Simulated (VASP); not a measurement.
# SnMo (P6/mmm) in VASP: notebook

Runs on SnMo. Level: PBE. Tasks: single point, relaxation of cell and atoms.

All numbers are computed with VASP 6.6.1; they aren't measurements. Logs are shortened: lines on timing, memory, paths and dates and some standing lists are left out, and cuts for length are marked.

**1. The cell of the first run**

Symmetry: P6/mmm, No. 191, hexagonal system. Conventional cell: a = 2.963 Å, b = 2.963 Å, c = 5.572 Å, α = 90.00°, β = 90.00°, γ = 120.00°. Within 3.7 Å of Sn (site symmetry 6/mmm) lie 2 Mo at 2.79 Å and 6 Sn at 2.96 Å. Mo (site symmetry 6/mmm) has 2 Sn at 2.79 Å and 6 Mo at 2.96 Å within 3.7 Å.

The cell was generated, and may not be a known phase.

**2. Single point, PBE**

INCAR reads:

```
SYSTEM = SnMo
PREC = Accurate
ENCUT = 500
EDIFF = 1E-6
ISMEAR = 0
SIGMA = 0.1
LREAL = .FALSE.
LASPH = .TRUE.
NELM = 120
ALGO = Normal
ISIF = 2
LWAVE = .FALSE.
LCHARG = .FALSE.
GGA = PE
NBANDS = 21
GGA_COMPAT = .FALSE.
```

KPOINTS reads:

```
regular mesh
0
G
  6 6 4
  0 0 0
```

POSCAR reads:

```
SnMo
1.0
    2.9630709007      0.0000000000      0.0000000000
   -1.4815354503      2.5660946732      0.0000000000
    0.0000000000      0.0000000000      5.5719130728
Sn Mo
1 1
Direct
    0.0000000000      0.0000000000      0.5000000000
    0.0000000000      0.0000000000      0.0000000000
```

Potentials or basis: VASP PAW PBE potentials, release 64 (Sn_d, Mo_sv).

Launch:

```
> cat potpaw_PBE.64/Sn_d/POTCAR potpaw_PBE.64/Mo_sv/POTCAR > POTCAR
> mpirun -np 1 vasp_std > vasp.out
```

OUTCAR:

```text
SYSTEM = SnMo
   PREC = Accurate
   ENCUT = 500
   EDIFF = 1E-6
   ISMEAR = 0
   LREAL = .FALSE.
   LASPH = .TRUE.
   NELM = 120
   ISIF = 2
   GGA = PE

 ion  position               nearest neighbor table
   1  0.000  0.000  0.500-   2 2.79   2 2.79
   2  0.000  0.000  0.000-   1 2.79   1 2.79

  LATTYP: Found a hexagonal cell.
 ALAT       =     2.9630709007
 C/A-ratio  =     1.8804521591

  Lattice vectors:

 A1 = (   2.9630709007,   0.0000000000,   0.0000000000)
 A2 = (  -1.4815354503,   2.5660946732,   0.0000000000)
 A3 = (   0.0000000000,   0.0000000000,   5.5719130728)

Analysis of symmetry for initial positions (statically):
=====================================================================
 Subroutine PRICEL returns:
 Original cell was already a primitive cell.

 Routine SETGRP: Setting up the symmetry group for a
 hexagonal supercell.

 Subroutine GETGRP returns: Found 24 space group operations
 (whereof 24 operations were pure point group operations)
 out of a pool of 24 trial point group operations.

The static configuration has the point symmetry D_6h.

Analysis of symmetry for dynamics (positions and initial velocities):
=====================================================================
 Subroutine PRICEL returns:
 Original cell was already a primitive cell.

 Routine SETGRP: Setting up the symmetry group for a
 hexagonal supercell.

 Subroutine GETGRP returns: Found 24 space group operations
 (whereof 24 operations were pure point group operations)
 out of a pool of 24 trial point group operations.

The dynamic configuration has the point symmetry D_6h.

 Subroutine INISYM returns: Found 24 space group operations
 (whereof 24 operations are pure point group operations),
 and found     1 'primitive' translations

----------------------------------------------------------------------------------------

                                     Primitive cell

  volume of cell :      42.3662

  direct lattice vectors                    reciprocal lattice vectors
     2.963070901  0.000000000  0.000000000     0.337487706  0.194848618  0.000000000
    -1.481535450  2.566094673  0.000000000     0.000000000  0.389697235  0.000000000
     0.000000000  0.000000000  5.571913073     0.000000000  0.000000000  0.179471572

  length of vectors
     2.963070901  2.963070901  5.571913073     0.389697235  0.389697235  0.179471572

  position of ions in fractional coordinates (direct lattice)
     0.000000000  0.000000000  0.500000000
     0.000000000  0.000000000  0.000000000

  ion indices of the primitive-cell ions
   primitive index   ion index
                 1           1
                 2           2

----------------------------------------------------------------------------------------

 KPOINTS: regular mesh

Automatic generation of k-mesh.
 Grid dimensions read from file:
 generate k-points for:    6    6    4

 Generating k-lattice:

  Cartesian coordinates                     Fractional coordinates (reciprocal lattice)
     0.056247951  0.032474770  0.000000000     0.166666667 -0.000000000  0.000000000
     0.000000000  0.064949539  0.000000000     0.000000000  0.166666667  0.000000000
     0.000000000  0.000000000  0.044867893     0.000000000  0.000000000  0.250000000

  Length of vectors
     0.064949539  0.064949539  0.044867893

  Shift w.r.t. Gamma in fractional coordinates (k-lattice)
     0.000000000  0.000000000  0.000000000

 Subroutine IBZKPT returns following result:
 ===========================================

 Found     21 irreducible k-points:

 Following reciprocal coordinates:
            Coordinates               Weight
  0.000000  0.000000  0.000000      1.000000
  0.166667  0.000000  0.000000      6.000000
  0.333333  0.000000  0.000000      6.000000
  0.500000  0.000000  0.000000      3.000000
  0.166667  0.166667  0.000000      6.000000
  0.333333  0.166667  0.000000     12.000000
[... 13 lines left out ...]
  0.333333  0.166667  0.500000     12.000000
  0.333333  0.333333  0.500000      2.000000
   k-points           NKPTS =     21   k-points in BZ     NKDIM =     21   number of bands    NBANDS=     21
   number of dos      NEDOS =    301   number of ions     NIONS =      2
   total plane-waves  NPLWV =  24192
   dimension x,y,z NGX =    24 NGY =   24 NGZ =   42
   dimension x,y,z NGXF=    48 NGYF=   48 NGZF=   84
   ions per type =               1   1
   NGX,Y,Z   is equivalent  to a cutoff of  13.47, 13.47, 12.53 a.u.
   NGXF,Y,Z  is equivalent  to a cutoff of  26.93, 26.93, 25.06 a.u.
 SYSTEM =  SnMo
   PREC   = accura    normal or accurate (medium, high low for compatibility)
   ISTART =      0    job   : 0-new  1-cont  2-samecut
   ICHARG =      2    charge: 1-file 2-atom 10-const
   ISPIN  =      1    spin polarized calculation?
   LNONCOLLINEAR =      F non collinear calculations
   LSORBIT =      F    spin-orbit coupling
   LASPH  =      T    aspherical Exc in radial PAW
   ENCUT  =  500.0 eV  36.75 Ry    6.06 a.u.   5.40  5.40 10.16*2*pi/ulx,y,z
   NELM   =    120;   NELMIN=  2; NELMDL= -5     # of ELM steps
   EDIFF  = 0.1E-05   stopping-criterion for ELM
   LREAL  =      F    real-space projection
   EDIFFG = 0.1E-04   stopping-criterion for IOM
   NSW    =      0    number of steps for IOM
   IBRION =     -1    ionic relax: 0-MD 1-quasi-New 2-CG
   NFREE  =      0    steps in history (QN), initial steepest desc. (CG)
   ISIF   =      2    stress and relaxation
   ISYM   =      2    0-nonsym 1-usesym 2-fastsym
   POTIM  = 0.5000    time-step for ionic-motion
   TEBEG  =    0.0;   TEEND  =   0.0 temperature during run
   PSTRESS=    0.0 pullay stress
   NELECT =      28.0000    total number of electrons
   NUPDOWN=      -1.0000    fix difference up-down
   EMIN   =  10.00;   EMAX   =-10.00  energy-range for DOS
   EFERMI =   0.00;   METHOD = LEGACY
   ISMEAR =     0;   SIGMA  =   0.10  broadening in eV -4-tet -1-fermi 0-gaus
   EFERMI_NEDOS =   21; number of points for ismear=-14 and -15
   IALGO  =     38    algorithm
   IMIX   =      4    mixing-type and parameters
     AMIX     =   0.40;   BMIX     =  1.00
     AMIX_MAG =   1.60;   BMIX_MAG =  1.00
  volume/ion in A,a.u.               =      21.18       142.95
  Fermi-wavevector in a.u.,A,eV,Ry     =   1.426005  2.694759 27.667329  2.033491
  Thomas-Fermi vector in A             =   2.546329
   LORBIT       =      0    0 simple, 1 ext, 2 COOP (PROOUT), +10 PAW based schemes
   GGA     = PE    functional components
   LHFCALC =     F    Hartree Fock is set to
   AEXX    =    0.0000 exact exchange contribution
   IVDW    =     0    specifies the selected vdW correction
   LEPSILON=     F    determine dielectric tensor
   LRPA    =     F    only Hartree local field effects (RPA)
 non-spin polarized calculation
 Gauss-broadening in eV      SIGMA  =   0.10
  energy-cutoff  :      500.00
  volume of cell :       42.37
 maximum number of plane-waves:      1101
 NGX is ok and might be reduce to    24

 number of electron      28.0000012 magnetization

 Free energy of the ion-electron system (eV)
  ---------------------------------------------------
  ext. energy  EPLUGINS =         0.00000000
  ---------------------------------------------------
  free energy    TOTEN  =       -12.66582047 eV

  energy without entropy =      -12.64299176  energy(sigma->0) =      -12.65440611

 E-fermi :   9.7811     XC(G=0): -11.5968

 val. band max:        9.7780948496   @ k =   0.3333   0.1667   0.5000
 cond. band min:       9.8265862265   @ k =   0.3333   0.3333   0.2500
 fundamental gap:      0.0484913769
 Fermi energy:         9.7810990778

 k-point     1 :       0.0000    0.0000    0.0000
  band No.  band energies     occupation
      1     -51.1562      2.00000
      2     -25.3331      2.00000
      3     -24.8269      2.00000
      4     -24.8269      2.00000
      5     -12.0067      2.00000
      6     -12.0067      2.00000
[... 13 lines left out ...]
     20      20.5442      0.00000
     21      21.5377      0.00000

 k-point     2 :       0.1667    0.0000    0.0000
  band No.  band energies     occupation
      1     -51.1356      2.00000
      2     -25.3103      2.00000
      3     -24.9872      2.00000
      4     -24.8645      2.00000
      5     -12.0483      2.00000
      6     -11.9022      2.00000
[... 13 lines left out ...]
     20      21.0066      0.00000
     21      21.2538      0.00000

 k-point     3 :       0.3333    0.0000    0.0000
  band No.  band energies     occupation
      1     -51.0941      2.00000
      2     -25.2991      2.00000
      3     -25.2644      2.00000
      4     -24.9389      2.00000
      5     -12.1389      2.00000
      6     -11.7865      2.00000
[... 13 lines left out ...]
     20      19.3359      0.00000
     21      20.3817      0.00000

 k-point     4 :       0.5000    0.0000    0.0000
  band No.  band energies     occupation
      1     -51.0733      2.00000
      2     -25.4509      2.00000
      3     -25.2414      2.00000
      4     -24.9757      2.00000
      5     -12.1847      2.00000
      6     -11.8453      2.00000
[... 13 lines left out ...]
     20      17.6884      0.00000
     21      18.6516      0.00000

 k-point     5 :       0.1667    0.1667    0.0000
  band No.  band energies     occupation
      1     -51.1046      2.00000
      2     -25.2759      2.00000
      3     -25.1923      2.00000
      4     -24.9515      2.00000
      5     -12.0371      2.00000
      6     -11.8884      2.00000
[... 13 lines left out ...]
     20      21.0788      0.00000
     21      21.3884      0.00000

 k-point     6 :       0.3333    0.1667    0.0000
  band No.  band energies     occupation
      1     -51.0733      2.00000
      2     -25.3725      2.00000
      3     -25.2414      2.00000
      4     -25.0588      2.00000
      5     -12.0592      2.00000
      6     -11.8140      2.00000
[... 13 lines left out ...]
     20      18.3517      0.00000
     21      19.6796      0.00000

 k-point     7 :       0.3333    0.3333    0.0000
  band No.  band energies     occupation
      1     -51.0629      2.00000
      2     -25.2651      2.00000
      3     -25.2651      2.00000
      4     -25.2299      2.00000
      5     -11.8338      2.00000
      6     -11.8338      2.00000
[... 13 lines left out ...]
     20      18.3991      0.00000
     21      18.4898      0.00000
[... 219 lines left out ...]
      1     -51.0941      2.00000
      2     -25.2992      2.00000
      3     -25.2700      2.00000
      4     -24.9390      2.00000
      5     -12.1369      2.00000
      6     -11.7837      2.00000
[... 13 lines left out ...]
     20      17.9048      0.00000
     21      18.2873      0.00000

 k-point    18 :       0.5000    0.0000    0.5000
  band No.  band energies     occupation
      1     -51.0732      2.00000
      2     -25.4511      2.00000
      3     -25.2468      2.00000
      4     -24.9759      2.00000
      5     -12.1828      2.00000
      6     -11.8419      2.00000
[... 13 lines left out ...]
     20      18.9085      0.00000
     21      19.2426      0.00000

 k-point    19 :       0.1667    0.1667    0.5000
  band No.  band energies     occupation
      1     -51.1045      2.00000
      2     -25.2816      2.00000
      3     -25.1924      2.00000
      4     -24.9516      2.00000
      5     -12.0371      2.00000
      6     -11.8760      2.00000
[... 13 lines left out ...]
     20      17.9201      0.00000
     21      19.8193      0.00000

 k-point    20 :       0.3333    0.1667    0.5000
  band No.  band energies     occupation
      1     -51.0732      2.00000
      2     -25.3727      2.00000
      3     -25.2469      2.00000
      4     -25.0589      2.00000
      5     -12.0577      2.00000
      6     -11.8110      2.00000
[... 13 lines left out ...]
     20      18.8712      0.00000
     21      19.1334      0.00000

 k-point    21 :       0.3333    0.3333    0.5000
  band No.  band energies     occupation
      1     -51.0628      2.00000
      2     -25.2652      2.00000
      3     -25.2652      2.00000
      4     -25.2353      2.00000
      5     -11.8339      2.00000
      6     -11.8339      2.00000
[... 13 lines left out ...]
     20      15.6723      0.00000
     21      22.5142      0.00000

------------------------ aborting loop because EDIFF is reached ----------------------------------------

  FORCE on cell =-STRESS in cart. coord.  units (eV):
  Direction    XX          YY          ZZ          XY          YZ          ZX
  --------------------------------------------------------------------------------------
  -------------------------------------------------------------------------------------
  Total        0.0581810      0.0581810      0.0647947      0.0000000      0.0000000      0.0000000
  in kB        2.2002539      2.2002539      2.4503648      0.0000000      0.0000000      0.0000000
  external PRESSURE =       2.2836242 kB  Pullay stress =       0.0000000 kB

 VOLUME and BASIS-vectors are now :
 -----------------------------------------------------------------------------
  energy-cutoff  :      500.00
  volume of cell :       42.37
      direct lattice vectors                 reciprocal lattice vectors
     2.963070901  0.000000000  0.000000000     0.337487706  0.194848618  0.000000000
    -1.481535450  2.566094673  0.000000000     0.000000000  0.389697235  0.000000000
     0.000000000  0.000000000  5.571913073     0.000000000  0.000000000  0.179471572

 POSITION                                       TOTAL-FORCE (eV/Angst)
 -----------------------------------------------------------------------------------
      0.00000      0.00000      2.78596         0.000000      0.000000      0.000000
      0.00000      0.00000      0.00000         0.000000      0.000000      0.000000
 -----------------------------------------------------------------------------------
    total drift:                               -0.000000     -0.000000      0.000000

  FREE ENERGIE OF THE ION-ELECTRON SYSTEM (eV)
  ---------------------------------------------------
  free  energy   TOTEN  =       -12.6658204652 eV

  energy  without entropy=      -12.6429917598  energy(sigma->0) =      -12.65440611
```

Run time: 19 s. Hardware: 1 thread of Intel Xeon 8481C, shared host; peak memory 0.16 GiB.

What came out:

```yaml
Free_energy: -12.6658 eV
Pressure: 0.2 GPa
Band_gap_on_the_k_mesh: zero (bands 14 and 15 overlap by 1.91 eV)
```

Caveat: the k points lie up to 0.41 Å⁻¹ apart, too coarse for converged energies and pressures of a metal; spin-orbit coupling is left out, which moves the levels of the heavy elements.

**3. Single point, PBE**

This run uses another cell than the first one, of 25.58 Å³/atom.

INCAR reads:

```
PREC = Accurate
ENCUT = 500
EDIFF = 1E-6
ISMEAR = 0
SIGMA = 0.1
LREAL = False
LASPH = True
NELM = 120
ALGO = Normal
ISIF = 2
LWAVE = False
LCHARG = False
GGA = PE
NBANDS = 21
GGA_COMPAT = False
```

KPOINTS reads:

```
Automatic mesh
0
Gamma
  6 6 4
```

POSCAR reads:

```
SnMo
1.0
    3.5959638600      0.0000000000      0.0000000000
   -1.7979819300      3.1141960500      0.0000000000
    0.0000000000      0.0000000000      4.5692736100
Sn Mo
1 1
Direct
    0.0000000000      0.0000000000      0.5000000000
    0.0000000000      0.0000000000      0.0000000000
```

Potentials or basis: VASP PAW PBE potentials, release 64 (Sn_d, Mo_sv).

Launch:

```
> cat potpaw_PBE.64/Sn_d/POTCAR potpaw_PBE.64/Mo_sv/POTCAR > POTCAR
> mpirun -np 1 vasp_std > vasp.out
```

Wall time 13 s (1 thread of Intel Xeon 8481C, shared host); peak memory 0.18 GiB.

The run converged. Its results:

- Free energy: -9.1048 eV
- Pressure: 21.0 GPa
- Band gap on the k mesh: zero (bands 14 and 15 overlap by 0.86 eV)

Stress tensor (GPa, compression positive):
```
-14.69   0.00   0.00
  0.00 -14.69   0.00
  0.00   0.00  92.46
```

Levels at points of the mesh, in eV from the Fermi level:
```
           k point  band 10  band 11  band 12  band 13  band 14  band 15  band 16  band 17  band 18  band 19
(0.00, 0.00, 0.00)    -8.99    -1.99     0.17     0.17     0.28     0.74     0.74     5.16     5.47     5.47
(0.50, 0.00, 0.00)    -6.80    -2.67    -1.24    -0.75     0.45     1.75     2.77     2.93     3.09     5.20
(0.00, 0.00, 0.50)    -7.59    -4.05    -1.98    -0.37    -0.37     0.18     0.18     8.50     8.50     9.78
(0.50, 0.00, 0.50)    -4.93    -3.71    -2.77    -1.24    -0.95     1.61     1.74     2.74     3.62     6.35
```

Caveat: the stress differs along the axes, from -15 to 92 GPa; spin-orbit coupling is left out, which moves the levels of the heavy elements.

**4. Single point, PBE, collinear spin**

INCAR reads:

```
  PREC = Accurate
  ENCUT = 500
  EDIFF = 1E-6
  ISMEAR = 0
  SIGMA = 0.1
  LREAL = F
  LASPH = T
  NELM = 200
  ALGO = Normal
  ISIF = 2
  LWAVE = F
  LCHARG = F
  ISPIN = 2
  MAGMOM = 0 1
  LORBIT = 11
  LMAXMIX = 4
  GGA = PE
  NBANDS = 25
  GGA_COMPAT = F
```

KPOINTS reads:

```
regular mesh
0
Gamma
  6 6 4
```

POSCAR reads:

```
SnMo
1.0
    2.9630709007      0.0000000000      0.0000000000
   -1.4815354503      2.5660946732      0.0000000000
    0.0000000000      0.0000000000      5.5719130728
Sn Mo
1 1
Direct
    0.0000000000      0.0000000000      0.5000000000
    0.0000000000      0.0000000000      0.0000000000
```

Launch:

```
> cat potpaw_PBE.64/Sn_d/POTCAR potpaw_PBE.64/Mo_sv/POTCAR > POTCAR
> mpirun -np 1 vasp_std > vasp.out
```

Wall time 30 s (1 thread of Intel Xeon 8481C, shared host); peak memory 0.2 GiB.

The run converged. Its results:

* Free energy: -12.6707 eV
* Pressure: 0.2 GPa
* Net moment: 0.40 μB per cell
* Site moments: Sn +0.04; Mo +0.28 μB
* Valence electrons inside the program's atomic spheres: Sn 12.43; Mo 12.23

Stress tensor (GPa, compression positive):
```
-0.12  0.00  0.00
 0.00 -0.12  0.00
 0.00  0.00  0.88
```

Levels at points of the mesh, in eV from the Fermi level:
Spin up:
| k point | band 11 | band 12 | band 13 | band 14 | band 15 | band 16 | band 17 | band 18 |
| --- | --- | --- | --- | --- | --- | --- | --- | --- |
| (0.00, 0.00, 0.00) | -4.13 | -3.82 | -0.40 | -0.40 | 0.43 | 1.41 | 1.41 | 10.06 |
| (0.50, 0.00, 0.00) | -4.83 | -3.09 | -2.56 | 0.67 | 0.89 | 1.87 | 3.11 | 3.19 |
| (0.00, 0.00, 0.50) | -6.14 | -3.31 | -0.40 | -0.40 | 1.31 | 1.31 | 3.91 | 6.28 |
| (0.50, 0.00, 0.50) | -5.34 | -3.37 | -2.16 | -0.96 | 0.44 | 1.24 | 3.19 | 5.37 |
Spin down:
```tsv
k point	band 11	band 12	band 13	band 14	band 15	band 16	band 17	band 18
(0.00, 0.00, 0.00)	-4.03	-3.75	-0.25	-0.25	0.58	1.77	1.77	10.21
(0.50, 0.00, 0.00)	-4.77	-2.97	-2.28	0.96	1.02	1.99	3.22	3.35
(0.00, 0.00, 0.50)	-6.03	-3.24	-0.25	-0.25	1.66	1.66	4.07	6.39
(0.50, 0.00, 0.50)	-5.23	-3.24	-2.05	-0.69	0.77	1.35	3.35	5.46
```

Caveat: the k points lie up to 0.41 Å⁻¹ apart; a moment this small can come from the mesh or the smearing; spin-orbit coupling is left out, which moves the levels of the heavy elements.

(Continued in part 2 of 2.)

The gap in the log of VASP goes by the Fermi energy; the results here count the filled bands.